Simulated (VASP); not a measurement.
# CsI: single point with PBE

The system is CsI.

```
Cs I
1.0
     0.00000    3.90508    3.90508
     3.90508    0.00000    3.90508
     3.90508    3.90508    0.00000
Cs I
1 1
Direct
  0.16300 0.84800 0.39200
  0.66300 0.34800 0.89200
```

* Program: VASP 6.6.1
* Task: single point
* Functional: PBE
* Potentials or basis: VASP PAW PBE potentials, release 64 (Cs_sv, I)
* Cutoff: 500 eV
* k mesh: 4 × 4 × 4
* Occupations: gaussian, width 0.1 eV
* Spin: no spin polarisation
* Dipole correction: no
* Further INCAR settings: ALGO = Normal; EDIFF = 1e-06; NBANDS = 15

```yaml
Pressure: 0.2 GPa
Band_gap_on_the_k_mesh: 3.90 eV
```

Levels at points of the mesh, in eV from the valence-band top:
```
           k point  band 4  band 5  band 6  band 7  band 8  band 9  band 10  band 11  band 12  band 13
(0.00, 0.00, 0.00)   -6.76   -6.76    0.00    0.00    0.00    3.90     5.67     5.67     5.67     6.21
(0.50, 0.00, 0.00)   -6.76   -6.72   -0.77   -0.33   -0.33    5.86     6.34     7.35     7.35     8.23
(0.50, 0.50, 0.00)   -6.82   -6.82   -0.29   -0.10   -0.10    4.48     5.87     6.98     7.34     7.88
```

It took 11 s on 1 thread of Intel(R) Xeon(R) Platinum 8488C (Sapphire Rapids), on a shared host, peak memory 0.23 GiB.

Caveat: spin-orbit coupling is left out, which moves the levels of the heavy elements.
